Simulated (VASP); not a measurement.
# K3Zn2 (P6/mmm) in VASP: notebook

Runs on K3Zn2. Level: PBE. Tasks: single point, relaxation of cell and atoms.

Everything below comes from runs of VASP 6.6.1. Logs are shortened: lines on timing, memory, paths and dates and some standing lists are left out, and cuts for length are marked.

## Step 1: The cell of the first run

Symmetry: P6/mmm, No. 191, hexagonal system. The conventional cell has a = 5.625 Å, b = 5.625 Å, c = 5.102 Å, α = 90.00°, β = 90.00°, γ = 120.00°. Within 3.7 Å of K (site symmetry mmm) lie 4 K at 2.81 Å and 4 Zn at 2.99 Å. Zn (site symmetry 6mm) has 1 Zn at 2.03 Å within 2.7 Å.

The cell was generated, and may not be a known phase.

## Step 2: Single point, PBE

INCAR

```
ALGO     = Normal         # electronic algorithm
EDIFF    = 1E-6           # SCF threshold, eV
ENCUT    = 520            # plane-wave cutoff, eV
GGA      = PE             # functional
ISIF     = 2              # what is computed and relaxed
ISMEAR   = 0              # smearing method
LASPH    = T              # aspherical terms in the spheres
LCHARG   = F              # write CHGCAR
LREAL    = F              # projectors in reciprocal space
LWAVE    = F              # write WAVECAR
NBANDS   = 34             # bands
NELM     = 80             # most SCF steps
PREC     = Accurate       # precision mode
SIGMA    = 0.1            # smearing width, eV
```

KPOINTS

```
k-points
0
Gamma
  6 6 4
```

POSCAR

```
K3Zn2
1.0
    5.6245610900      0.0000000000      0.0000000000
   -2.8122805500      4.8710127900      0.0000000000
    0.0000000000      0.0000000000      5.1015273500
K Zn
3 2
Direct
    0.5000000000      0.0000000000      0.5000000000
    0.0000000000      0.5000000000      0.5000000000
    0.5000000000      0.5000000000      0.5000000000
    0.0000000000      0.0000000000      0.6989710500
    0.0000000000      0.0000000000      0.3010289500
```

Potentials or basis: VASP PAW PBE potentials, release 64 (K_sv, Zn).

Started as:

```
$ cat potpaw_PBE.64/K_sv/POTCAR potpaw_PBE.64/Zn/POTCAR > POTCAR
$ mpirun -np 1 vasp_std > vasp.out
```

OUTCAR:

```text
EDIFF = 1E-6
   ENCUT = 520
   GGA = PE
   ISIF = 2
   ISMEAR = 0
   LASPH = T
   LREAL = F
   NELM = 80
   PREC = Accurate

 ion  position               nearest neighbor table
   1  0.500  0.000  0.500-   2 2.81   2 2.81   3 2.81   3 2.81   4 2.99   4 2.99   5 2.99   5 2.99

   2  0.000  0.500  0.500-   1 2.81   1 2.81   3 2.81   3 2.81   4 2.99   5 2.99   4 2.99   5 2.99

   3  0.500  0.500  0.500-   2 2.81   2 2.81   1 2.81   1 2.81   4 2.99   5 2.99   4 2.99   5 2.99

   4  0.000  0.000  0.699-   5 2.03   3 2.99   3 2.99   1 2.99   1 2.99   2 2.99   2 2.99
   5  0.000  0.000  0.301-   4 2.03   3 2.99   3 2.99   1 2.99   1 2.99   2 2.99   2 2.99

  LATTYP: Found a hexagonal cell.
 ALAT       =     5.6245610900
 C/A-ratio  =     0.9070089681

  Lattice vectors:

 A1 = (   5.6245610900,   0.0000000000,   0.0000000000)
 A2 = (  -2.8122805500,   4.8710127900,   0.0000000000)
 A3 = (   0.0000000000,   0.0000000000,   5.1015273500)

Analysis of symmetry for initial positions (statically):
=====================================================================
 Subroutine PRICEL returns:
 Original cell was already a primitive cell.

 Routine SETGRP: Setting up the symmetry group for a
 hexagonal supercell.

 Subroutine GETGRP returns: Found 24 space group operations
 (whereof 24 operations were pure point group operations)
 out of a pool of 24 trial point group operations.

The static configuration has the point symmetry D_6h.

Analysis of symmetry for dynamics (positions and initial velocities):
=====================================================================
 Subroutine PRICEL returns:
 Original cell was already a primitive cell.

 Routine SETGRP: Setting up the symmetry group for a
 hexagonal supercell.

 Subroutine GETGRP returns: Found 24 space group operations
 (whereof 24 operations were pure point group operations)
 out of a pool of 24 trial point group operations.

The dynamic configuration has the point symmetry D_6h.

 Subroutine INISYM returns: Found 24 space group operations
 (whereof 24 operations are pure point group operations),
 and found     1 'primitive' translations

----------------------------------------------------------------------------------------

                                     Primitive cell

  volume of cell :     139.7681

  direct lattice vectors                    reciprocal lattice vectors
     5.624561090  0.000000000  0.000000000     0.177791651  0.102648057  0.000000000
    -2.812280550  4.871012790  0.000000000     0.000000000  0.205296115  0.000000000
     0.000000000  0.000000000  5.101527350     0.000000000  0.000000000  0.196019727

  length of vectors
     5.624561090  5.624561093  5.101527350     0.205296115  0.205296115  0.196019727

  position of ions in fractional coordinates (direct lattice)
     0.500000000  0.000000000  0.500000000
     0.000000000  0.500000000  0.500000000
     0.500000000  0.500000000  0.500000000
     0.000000000  0.000000000  0.698971050
     0.000000000  0.000000000  0.301028950

  ion indices of the primitive-cell ions
   primitive index   ion index
                 1           1
                 2           2
                 3           3
                 4           4
                 5           5

----------------------------------------------------------------------------------------

 KPOINTS: k-points

Automatic generation of k-mesh.
 Grid dimensions read from file:
 generate k-points for:    6    6    4

 Generating k-lattice:

  Cartesian coordinates                     Fractional coordinates (reciprocal lattice)
     0.029631942  0.017108010  0.000000000     0.166666667  0.000000000  0.000000000
     0.000000000  0.034216019  0.000000000     0.000000000  0.166666667  0.000000000
     0.000000000  0.000000000  0.049004932     0.000000000  0.000000000  0.250000000

  Length of vectors
     0.034216019  0.034216019  0.049004932

  Shift w.r.t. Gamma in fractional coordinates (k-lattice)
     0.000000000  0.000000000  0.000000000

 Subroutine IBZKPT returns following result:
 ===========================================

 Found     21 irreducible k-points:

 Following reciprocal coordinates:
            Coordinates               Weight
  0.000000  0.000000  0.000000      1.000000
  0.166667  0.000000  0.000000      6.000000
  0.333333  0.000000  0.000000      6.000000
  0.500000  0.000000  0.000000      3.000000
  0.166667  0.166667  0.000000      6.000000
  0.333333  0.166667  0.000000     12.000000
[... 13 lines left out ...]
  0.333333  0.166667  0.500000     12.000000
  0.333333  0.333333  0.500000      2.000000
   k-points           NKPTS =     21   k-points in BZ     NKDIM =     21   number of bands    NBANDS=     34
   number of dos      NEDOS =    301   number of ions     NIONS =      5
   total plane-waves  NPLWV =  70560
   dimension x,y,z NGX =    42 NGY =   42 NGZ =   40
   dimension x,y,z NGXF=    84 NGYF=   84 NGZF=   80
   ions per type =               3   2
   NGX,Y,Z   is equivalent  to a cutoff of  12.41, 12.41, 13.03 a.u.
   NGXF,Y,Z  is equivalent  to a cutoff of  24.83, 24.83, 26.07 a.u.
 SYSTEM =  unknown system
   PREC   = accura    normal or accurate (medium, high low for compatibility)
   ISTART =      0    job   : 0-new  1-cont  2-samecut
   ICHARG =      2    charge: 1-file 2-atom 10-const
   ISPIN  =      1    spin polarized calculation?
   LNONCOLLINEAR =      F non collinear calculations
   LSORBIT =      F    spin-orbit coupling
   LASPH  =      T    aspherical Exc in radial PAW
   ENCUT  =  520.0 eV  38.22 Ry    6.18 a.u.  10.46 10.46  9.49*2*pi/ulx,y,z
   NELM   =     80;   NELMIN=  2; NELMDL= -5     # of ELM steps
   EDIFF  = 0.1E-05   stopping-criterion for ELM
   LREAL  =      F    real-space projection
   EDIFFG = 0.1E-04   stopping-criterion for IOM
   NSW    =      0    number of steps for IOM
   IBRION =     -1    ionic relax: 0-MD 1-quasi-New 2-CG
   NFREE  =      0    steps in history (QN), initial steepest desc. (CG)
   ISIF   =      2    stress and relaxation
   ISYM   =      2    0-nonsym 1-usesym 2-fastsym
   POTIM  = 0.5000    time-step for ionic-motion
   TEBEG  =    0.0;   TEEND  =   0.0 temperature during run
   PSTRESS=    0.0 pullay stress
   NELECT =      51.0000    total number of electrons
   NUPDOWN=      -1.0000    fix difference up-down
   EMIN   =  10.00;   EMAX   =-10.00  energy-range for DOS
   EFERMI =   0.00;   METHOD = LEGACY
   ISMEAR =     0;   SIGMA  =   0.10  broadening in eV -4-tet -1-fermi 0-gaus
   EFERMI_NEDOS =   21; number of points for ismear=-14 and -15
   IALGO  =     38    algorithm
   IMIX   =      4    mixing-type and parameters
     AMIX     =   0.40;   BMIX     =  1.00
     AMIX_MAG =   1.60;   BMIX_MAG =  1.00
  volume/ion in A,a.u.               =      27.95       188.64
  Fermi-wavevector in a.u.,A,eV,Ry     =   1.169846  2.210689 18.620126  1.368541
  Thomas-Fermi vector in A             =   2.306313
   LORBIT       =      0    0 simple, 1 ext, 2 COOP (PROOUT), +10 PAW based schemes
   GGA     = PE    functional components
   LHFCALC =     F    Hartree Fock is set to
   AEXX    =    0.0000 exact exchange contribution
   IVDW    =     0    specifies the selected vdW correction
   LEPSILON=     F    determine dielectric tensor
   LRPA    =     F    only Hartree local field effects (RPA)
 non-spin polarized calculation
 Gauss-broadening in eV      SIGMA  =   0.10
  energy-cutoff  :      520.00
  volume of cell :      139.77
 maximum number of plane-waves:      3811
 NGX is ok and might be reduce to    42

 number of electron      51.0000025 magnetization

 Free energy of the ion-electron system (eV)
  ---------------------------------------------------
  ext. energy  EPLUGINS =         0.00000000
  ---------------------------------------------------
  free energy    TOTEN  =         1.31204415 eV

  energy without entropy =        1.33080874  energy(sigma->0) =        1.32142645

 E-fermi :   2.0504     XC(G=0):  -8.3441

 val. band max:        2.0443504561   @ k =   0.1667   0.0000   0.0000
 cond. band min:       2.1021035128   @ k =   0.3333   0.1667   0.5000
 fundamental gap:      0.0577530567
 Fermi energy:         2.0503760053

 k-point     1 :       0.0000    0.0000    0.0000
  band No.  band energies     occupation
      1     -31.2688      2.00000
      2     -30.6337      2.00000
      3     -30.6337      2.00000
      4     -16.4636      2.00000
      5     -15.1890      2.00000
      6     -15.1890      2.00000
[... 26 lines left out ...]
     33       4.0470      0.00000
     34       4.8627      0.00000

 k-point     2 :       0.1667    0.0000    0.0000
  band No.  band energies     occupation
      1     -31.2341      2.00000
      2     -30.6747      2.00000
      3     -30.6343      2.00000
      4     -16.3280      2.00000
      5     -15.1804      2.00000
      6     -15.0842      2.00000
[... 26 lines left out ...]
     33       4.7008      0.00000
     34       5.0925      0.00000

 k-point     3 :       0.3333    0.0000    0.0000
  band No.  band energies     occupation
      1     -31.1429      2.00000
      2     -30.7784      2.00000
      3     -30.6355      2.00000
      4     -16.0069      2.00000
      5     -15.1007      2.00000
      6     -14.7899      2.00000
[... 26 lines left out ...]
     33       4.7310      0.00000
     34       5.6881      0.00000
[... 593 lines left out ...]
 k-point    20 :       0.3333    0.1667    0.5000
  band No.  band energies     occupation
      1     -31.0679      2.00000
      2     -30.8582      2.00000
      3     -30.6365      2.00000
      4     -15.7514      2.00000
      5     -15.0833      2.00000
      6     -14.6081      2.00000
[... 26 lines left out ...]
     33       5.9857      0.00000
     34       6.0618      0.00000

 k-point    21 :       0.3333    0.3333    0.5000
  band No.  band energies     occupation
      1     -30.9643      2.00000
      2     -30.9643      2.00000
      3     -30.6375      2.00000
      4     -15.3497      2.00000
      5     -15.3497      2.00000
      6     -14.8595      2.00000
[... 26 lines left out ...]
     33       5.4543      0.00000
     34       6.5242      0.00000

------------------------ aborting loop because EDIFF is reached ----------------------------------------

  FORCE on cell =-STRESS in cart. coord.  units (eV):
  Direction    XX          YY          ZZ          XY          YZ          ZX
  --------------------------------------------------------------------------------------
  -------------------------------------------------------------------------------------
  Total       17.2781457     17.2781457      8.3241318     -0.0000000     -0.0000000     -0.0000000
  in kB      198.0612820    198.0612821     95.4204370     -0.0000002     -0.0000000     -0.0000000
  external PRESSURE =     163.8476670 kB  Pullay stress =       0.0000000 kB

 VOLUME and BASIS-vectors are now :
 -----------------------------------------------------------------------------
  energy-cutoff  :      520.00
  volume of cell :      139.77
      direct lattice vectors                 reciprocal lattice vectors
     5.624561090  0.000000000  0.000000000     0.177791651  0.102648057  0.000000000
    -2.812280550  4.871012790  0.000000000     0.000000000  0.205296115  0.000000000
     0.000000000  0.000000000  5.101527350     0.000000000  0.000000000  0.196019727

 POSITION                                       TOTAL-FORCE (eV/Angst)
 -----------------------------------------------------------------------------------
      2.81228      0.00000      2.55076        -0.000000     -0.000000      0.000000
     -1.40614      2.43551      2.55076        -0.000000     -0.000000      0.000000
      1.40614      2.43551      2.55076        -0.000000     -0.000000      0.000000
      0.00000      0.00000      3.56582        -0.000000      0.000000      6.094689
      0.00000      0.00000      1.53571         0.000000     -0.000000     -6.094689
 -----------------------------------------------------------------------------------
    total drift:                                0.000000     -0.000000     -0.000000

  FREE ENERGIE OF THE ION-ELECTRON SYSTEM (eV)
  ---------------------------------------------------
  free  energy   TOTEN  =         1.3120441530 eV

  energy  without entropy=        1.3308087450  energy(sigma->0) =        1.32142645
```

Run time: 51 s. Hardware: 1 thread of AMD EPYC 9R45 (Zen 5), shared host; peak memory 0.26 GiB.

What came out:

| Property | Result |
| --- | --- |
| Free energy | 1.3120 eV |
| Pressure | 16.4 GPa |
| Largest force | 6.095 eV/Å |
| Band gap on the k mesh | zero (an odd number of electrons rules out a gap without spin polarisation) |

Forces on the atoms (eV/Å):
```
K    0.000  0.000  0.000
K    0.000  0.000  0.000
K    0.000  0.000  0.000
Zn   0.000  0.000  6.095
Zn   0.000  0.000 -6.095
```

Stress tensor (GPa, compression positive):
```
19.81  0.00  0.00
 0.00 19.81  0.00
 0.00  0.00  9.54
```

Levels at points of the mesh, in eV from the Fermi level:
```csv
k point,band 21,band 22,band 23,band 24,band 25,band 26,band 27,band 28,band 29,band 30
"(0.00, 0.00, 0.00)",-7.10,-6.99,-6.52,-1.55,0.32,0.56,0.86,0.86,1.35,1.74
"(0.50, 0.00, 0.00)",-7.10,-7.03,-5.59,-1.93,-0.37,-0.18,-0.11,1.20,2.03,2.23
"(0.00, 0.00, 0.50)",-7.20,-7.12,-6.11,-3.35,0.19,0.68,0.68,0.68,1.94,1.94
"(0.50, 0.00, 0.50)",-7.20,-7.14,-5.12,-3.33,-0.75,-0.04,0.77,1.03,1.09,1.92
```

Caveat: the stress differs along the axes, from 10 to 20 GPa; forces of over 1 eV/Å act on the atoms, so gaps and moduli don't describe the material at rest.

## Step 3: Single point, PBE

This run uses another cell than the first one, of 48.35 Å³/atom.

INCAR

```
PREC = Accurate ; ENCUT = 520
EDIFF = 1E-7 ; ISMEAR = 0
SIGMA = 0.1 ; LREAL = F
LASPH = T ; NELM = 80
ALGO = Fast ; ISIF = 2
LWAVE = F ; LCHARG = T
GGA = PE ; LELF = T
LVHAR = T ; NBANDS = 34
```

KPOINTS

```
Automatic mesh
0
Gamma
  6 6 4
```

POSCAR

```
K3Zn2
1.0
    7.7011359203      0.0000000040      0.0000000000
   -3.8505679636      6.6693793430      0.0000000000
    0.0000000000      0.0000000000      4.7069186254
K Zn
3 2
Direct
    0.5000000000      0.0000000000      0.5000000000
    0.0000000000      0.5000000000      0.5000000000
    0.5000000000      0.5000000000      0.5000000000
    0.0000000000      0.0000000000      0.7495475339
    0.0000000000      0.0000000000      0.2504524661
```

Potentials or basis: VASP PAW PBE potentials, release 64 (K_sv, Zn).

Started as:

```
$ cat potpaw_PBE.64/K_sv/POTCAR potpaw_PBE.64/Zn/POTCAR > POTCAR
$ mpirun -np 1 vasp_std > vasp.out
```

OUTCAR:

```text
PREC = Accurate
   ENCUT = 520
   EDIFF = 1E-7
   ISMEAR = 0
   LREAL = F
   LASPH = T
   NELM = 80
   ISIF = 2
   GGA = PE

 ion  position               nearest neighbor table
   1  0.500  0.000  0.500-
   2  0.000  0.500  0.500-
   3  0.500  0.500  0.500-
   4  0.000  0.000  0.750-   5 2.35   5 2.36
   5  0.000  0.000  0.250-   4 2.35   4 2.36

  LATTYP: Found a hexagonal cell.
[... 972 lines left out ...]

  FORCE on cell =-STRESS in cart. coord.  units (eV):
  Direction    XX          YY          ZZ          XY          YZ          ZX
  --------------------------------------------------------------------------------------
  -------------------------------------------------------------------------------------
  Total        0.2541528      0.2541528      0.1117709      0.0000000     -0.0000000      0.0000000
  in kB        1.6843352      1.6843352      0.7407346      0.0000000     -0.0000000      0.0000000
  external PRESSURE =       1.3698017 kB  Pullay stress =       0.0000000 kB

 VOLUME and BASIS-vectors are now :
 -----------------------------------------------------------------------------
  energy-cutoff  :      520.00
  volume of cell :      241.76
      direct lattice vectors                 reciprocal lattice vectors
     7.701135920  0.000000004  0.000000000     0.129850974  0.074969495  0.000000000
    -3.850567964  6.669379343  0.000000000    -0.000000000  0.149938990  0.000000000
     0.000000000  0.000000000  4.706918625     0.000000000  0.000000000  0.212453216

 POSITION                                       TOTAL-FORCE (eV/Angst)
 -----------------------------------------------------------------------------------
      3.85057      0.00000      2.35346        -0.000000     -0.000000      0.000000
     -1.92528      3.33469      2.35346        -0.000000     -0.000000      0.000000
      1.92528      3.33469      2.35346        -0.000000     -0.000000      0.000000
      0.00000      0.00000      3.52806        -0.000000      0.000000      0.032267
      0.00000      0.00000      1.17886         0.000000      0.000000     -0.032267
 -----------------------------------------------------------------------------------
    total drift:                               -0.000000     -0.000000      0.000000

  FREE ENERGIE OF THE ION-ELECTRON SYSTEM (eV)
  ---------------------------------------------------
  free  energy   TOTEN  =        -4.3399870453 eV

  energy  without entropy=       -4.3220494915  energy(sigma->0) =       -4.33101827
```

OSZICAR:

```text
N       E                     dE             d eps       ncg     rms          rms(c)
DAV:   1     0.385484270630E+03    0.38548E+03   -0.22033E+04  1428   0.137E+03
DAV:   2     0.345696732601E+02   -0.35091E+03   -0.34082E+03  1474   0.369E+02
DAV:   3    -0.315196201716E+01   -0.37722E+02   -0.37404E+02  2050   0.112E+02
[... 16 lines left out ...]
RMM:  20    -0.433998637364E+01   -0.59523E-06   -0.46236E-06  2095   0.568E-03    0.356E-03
RMM:  21    -0.433998670946E+01   -0.33582E-06   -0.28627E-06  1976   0.476E-03    0.374E-03
RMM:  22    -0.433998685327E+01   -0.14381E-06   -0.17065E-06  1809   0.399E-03    0.377E-03
RMM:  23    -0.433998696746E+01   -0.11419E-06   -0.11041E-06  1693   0.348E-03    0.409E-03
RMM:  24    -0.433998704532E+01   -0.77855E-07   -0.66734E-07  1631   0.314E-03
   1 F= -.43399870E+01 E0= -.43310183E+01  d E =-.179376E-01
```

stdout:

```text
[... 29 lines left out ...]
```

Run time: 3.4 min. Hardware: 1 thread of AMD EPYC 9R45 (Zen 5), shared host; peak memory 0.38 GiB.

What came out:

```yaml
Free_energy: -4.3400 eV
Pressure: 0.1 GPa
Largest_force: 0.032 eV/Å
Band_gap_on_the_k_mesh: zero (an odd number of electrons rules out a gap without spin polarisation)
```

Forces in eV/Å, atoms in the order of the input:
```
K    0.000  0.000  0.000
K    0.000  0.000  0.000
K    0.000  0.000  0.000
Zn   0.000  0.000  0.032
Zn   0.000  0.000 -0.032
```

Stress tensor (GPa, compression positive):
```
0.17 0.00 0.00
0.00 0.17 0.00
0.00 0.00 0.07
```

(Continued in part 2 of 2.)

The gap in the log of VASP goes by the Fermi energy; the results here count the filled bands.